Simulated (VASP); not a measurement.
Set up this calculation in VASP 6.6.1, as the native input.

```yaml
Task: single point
Functional: PBE
Dispersion: D3(BJ)
Potentials_or_basis: VASP PAW PBE potentials, release 64 (Cd, Te)
Cutoff: 400 eV
k_mesh: 6 × 6 × 1
Occupations: gaussian, width 0.05 eV
Spin: no spin polarisation
Dipole_correction: yes
Further_INCAR_settings: ALGO = Normal; EDIFF = 1e-06; NBANDS = 26; NELMDL = -8
```

The structure of CdTe lies in POSCAR:

```
CdTe
1.0
    4.6795477151      0.0000000000      0.0000000000
   -2.3397738575      4.0526071995      0.0000000000
    0.0000000000      0.0000000000     18.5598975705
Cd Te
2 2
Direct
    0.3333333334      0.6666666667      0.2922986509
    0.7777777778      0.5555555556      0.4036871838
    0.6666666667      0.3333333333      0.2424582346
    0.4444444444      0.8888888889      0.4535081756
```

This cell differs from its parent crystal: layers slid over each other, then relaxed in part.

These files were run (other wordings do the same):

INCAR

```
ALGO = Normal ; DIPOL = 0.5 0.5 0.348
EDIFF = 1E-6 ; ENCUT = 400
GGA = PE ; GGA_COMPAT = F
IDIPOL = 3 ; ISIF = 2
ISMEAR = 0 ; IVDW = 12
LASPH = T ; LCHARG = T
LDIPOL = T ; LELF = T
LREAL = F ; LVACPOTAV = T
LVHAR = T ; LWAVE = F
NBANDS = 26 ; NELM = 120
NELMDL = -8 ; PREC = Accurate
SIGMA = 0.05
```

KPOINTS

```
k-points
0
Gamma
  6 6 1
```

Potentials or basis: VASP PAW PBE potentials, release 64 (Cd, Te).

Launch:

```bash
$ cat potpaw_PBE.64/Cd/POTCAR potpaw_PBE.64/Te/POTCAR > POTCAR
$ mpirun -np 1 vasp_std > vasp.out
```

Results of the run:

- Largest force: 0.236 eV/Å
- Band gap on the k mesh: 1.31 eV
- Dispersion energy per atom: -0.255 eV

Caveat: the cell differs from its parent crystal (layers slid over each other, then relaxed in part); spin-orbit coupling is left out, which moves the levels of the heavy elements.

It took 2.6 min on 1 thread of Intel(R) Xeon(R) Processor (Emerald Rapids), with other jobs on the host, peak memory 0.39 GiB.
